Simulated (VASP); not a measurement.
Input of a VASP 6.6.1 run:

Contents of POSCAR:

```
InP
1.0
    0.0000000000      2.9537876370      2.9537876370
    3.0084327083      0.0000000000      2.9537876370
    3.0084327083      2.9537876370      0.0000000000
In P
1 1
Direct
    0.0000000000      0.0000000000      0.0000000000
    0.2500000000      0.2500000000      0.2500000000
```

Contents of INCAR.step1:

```
SYSTEM = InP
ALGO     = Normal         ! electronic algorithm
EDIFF    = 1E-5           ! SCF threshold, eV
ENCUT    = 520            ! plane-wave cutoff, eV
GGA      = PE             ! functional
ISIF     = 2              ! what is computed and relaxed
ISMEAR   = 0              ! smearing method
KPAR     = 2            
LASPH    = .TRUE.         ! aspherical terms in the spheres
LCHARG   = .FALSE.        ! write CHGCAR
LREAL    = .FALSE.        ! projectors in reciprocal space
LWAVE    = .TRUE.         ! write WAVECAR
NBANDS   = 16             ! bands
NELM     = 80             ! most SCF steps
PREC     = Accurate       ! precision mode
SIGMA    = 0.01           ! smearing width, eV
```

File INCAR.step2:

```
SYSTEM = InP
ALGO     = Normal         ! electronic algorithm
EDIFF    = 1E-7           ! SCF threshold, eV
ENCUT    = 520            ! plane-wave cutoff, eV
GGA      = PE             ! functional
HFSCREEN = 0.2079         ! screening, 1/A
ISIF     = 2              ! what is computed and relaxed
ISMEAR   = 0              ! smearing method
ISTART   = 1            
KPAR     = 2            
LASPH    = .TRUE.         ! aspherical terms in the spheres
LCHARG   = .FALSE.        ! write CHGCAR
LHFCALC  = .TRUE.         ! exact exchange
LREAL    = .FALSE.        ! projectors in reciprocal space
LWAVE    = .FALSE.        ! write WAVECAR
NBANDS   = 16             ! bands
NELM     = 80             ! most SCF steps
PREC     = Accurate       ! precision mode
PRECFOCK = Normal       
SIGMA    = 0.01           ! smearing width, eV
```

KPOINTS

```
k-points
0
G
  6 6 6
  0 0 0
```

Potentials or basis: VASP PAW PBE potentials, release 64 (In_d, P).

Run with:

```sh
$ cat potpaw_PBE.64/In_d/POTCAR potpaw_PBE.64/P/POTCAR > POTCAR
$ cp INCAR.step1 INCAR
$ mpirun -np 2 vasp_std > vasp.out
$ cp INCAR.step2 INCAR
$ mpirun -np 2 vasp_std > vasp.out
```

(1) Predict the band gap on the k mesh.

(2) Estimate the pressure.

Results:

(1) 1.21 eV.

(2) -1.5 GPa.

Caveat: the cell differs from its parent crystal (uniaxial x strain +1.9%); the PAW data sets were made with another functional, which shifts forces and pressure a little; spin-orbit coupling is left out, which moves the levels of the heavy elements.

Time and hardware: the HSE06 single point behind this (2 atoms in its input) took 23 min (wall time) on 2 MPI ranks of AMD EPYC 9R45 (Zen 5). The host was shared with other jobs.
